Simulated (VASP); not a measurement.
The system is InP.

```
In P
1.0
     0.00000    2.95413    2.95413
     2.95413    0.00000    2.95413
     2.95413    2.95413    0.00000
In P
1 1
Direct
  0.00000 0.00000 0.00000
  0.75000 0.75000 0.75000
```

Base run:

- Program: VASP 6.6.1
- Functional: PBE
- Potentials or basis: VASP PAW PBE potentials, release 64 (In_d, P)
- Cutoff: 500 eV
- k mesh: 8 × 8 × 8
- Occupations: fermi-dirac, width 0.01 eV
- Spin: no spin polarisation

Its results: band gap on the k mesh 0.58 eV; pressure 1.6 GPa.

Problem. The run is repeated on the same cell with these changes: functional from PBE to r2SCAN; cutoff from 500 eV to 550 eV. What comes out?

Solution. Band gap on the k mesh 1.03 eV; pressure -0.1 GPa.

Caveats: spin-orbit coupling is left out, which moves the levels of the heavy elements; semilocal functionals underestimate gaps, and a narrow one can read as zero (at least some runs); the PAW data sets were made with another functional, which shifts forces and pressure a little (at least some runs).

Wall times with 2 atoms in the input: PBE single point, 12 s; r2SCAN single point, 78 s. They ran on one MPI rank of Intel Xeon 8481C. Launch command: `mpirun -np 1 vasp_std > vasp.out`. This isn't a like-for-like benchmark. The hosts were shared with other jobs.
